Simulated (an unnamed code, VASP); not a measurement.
# ZnO: VASP beside the unnamed code

File INCAR:

```
  ALGO = Normal
  EDIFF = 1E-7
  EDIFFG = -0.002
  ENCUT = 520
  GGA = PS
  GGA_COMPAT = F
  IBRION = 2
  ISIF = 2
  ISMEAR = 0
  LASPH = T
  LCHARG = F
  LREAL = F
  LWAVE = F
  NELM = 120
  NELMIN = 4
  NSW = 50
  PREC = Accurate
  SIGMA = 0.01
```

The input KPOINTS:

```
k-points
0
Gamma
  8 8 4
```

Contents of POSCAR:

```
ZnO
1.0
    3.2139192492      0.0000000000      0.0000000000
   -1.6069596246      2.7833357155      0.0000000000
    0.0000000000      0.0000000000      5.1880428699
Zn O
2 2
Direct
    0.3333333333      0.6666666667      0.5000305594
    0.6666666667      0.3333333333      0.0000305594
    0.6666666667      0.3333333333      0.3789794406
    0.3333333333      0.6666666667      0.8789794406
```

Input for the unnamed code:

```yaml
crystal:
  lattice:
    - [3.21391924916, 0.0, 0.0]
    - [-1.60695962458, 2.78333571548, 0.0]
    - [0.0, 0.0, 5.18804286991]
  atoms:
    - { symbol: Zn, position: [0.333333333333, 0.666666666667, 0.500030559383] }
    - { symbol: Zn, position: [0.666666666667, 0.333333333333, 3.0559383e-05] }
    - { symbol: O, position: [0.666666666667, 0.333333333333, 0.378979440617] }
    - { symbol: O, position: [0.333333333333, 0.666666666667, 0.878979440617] }
kpoints:
  mp_grid: { grid: [8, 8, 4] }
scf:
  occupations: { method: fixed }
  convergence: { dr2_threshold: 1.0e-10 }
hamiltonian:
  xc: pbesol
  pseudopotentials: { kind: all_electron, lapw: { basis_error: 0.0005 } }
output:
  forces: true
  stress: true
  eigenstates:
    kpoints:
      - [0.0, 0.0, 0.0]
      - [0.0, 0.0, -0.5]
      - [-0.5, 0.0, 0.0]
      - [-0.5, 0.5, 0.0]
      - [0.0, -0.5, 0.0]
      - [-0.5, 0.0, -0.5]
      - [-0.5, 0.5, -0.5]
      - [0.0, -0.5, -0.5]
relax:
  f_tol: 0.002
  max_steps: 30
```

Alike in both runs: task relaxation of the atoms; functional PBEsol; k mesh 8 × 8 × 4; no spin polarisation.

|  | VASP | unnamed code |
| --- | --- | --- |
| version | VASP 6.6.1 | unnamed code |
| potentials or method | VASP PAW PBE potentials, release 64 (Zn, O), cutoff 520 eV | all-electron LAPW, scalar-relativistic |
| occupations | gaussian, width 0.01 eV | fixed |

The unnamed code gave:

```
gap on the k mesh at the Fermi level, each at its own relaxed structure (eV) : 0.74
```

Question: What did VASP give for the same quantities?

Answer: gap on the k mesh at the Fermi level, each at its own relaxed structure (eV): 0.71.

VASP's potentials were made for PBE, not for PBEsol. The unnamed code ran all-electron here, and VASP with PAW potentials.

Noted on VASP's run: the relaxation stopped at its first step, so nothing moved.

How long it took:

|  | VASP | unnamed code |
| --- | --- | --- |
| wall time | not given | 19 s |
| run on | 1 core | 2 threads |
| processor | virtual AMD Turin | Intel Xeon 6975P-C (Granite Rapids) |
| launch command | `mpirun -np 1 vasp_std > vasp.out` | `dft run input.yaml --threads 2 --pin off --max-ram 6144MiB --backend cpu --events-out ev --progress --plain --runs-dir out` |

Each run was timed once on a shared host, so it is rough. The unnamed code's time covers its whole relaxation. The unnamed code was a development build. These times show the scale of the cost.
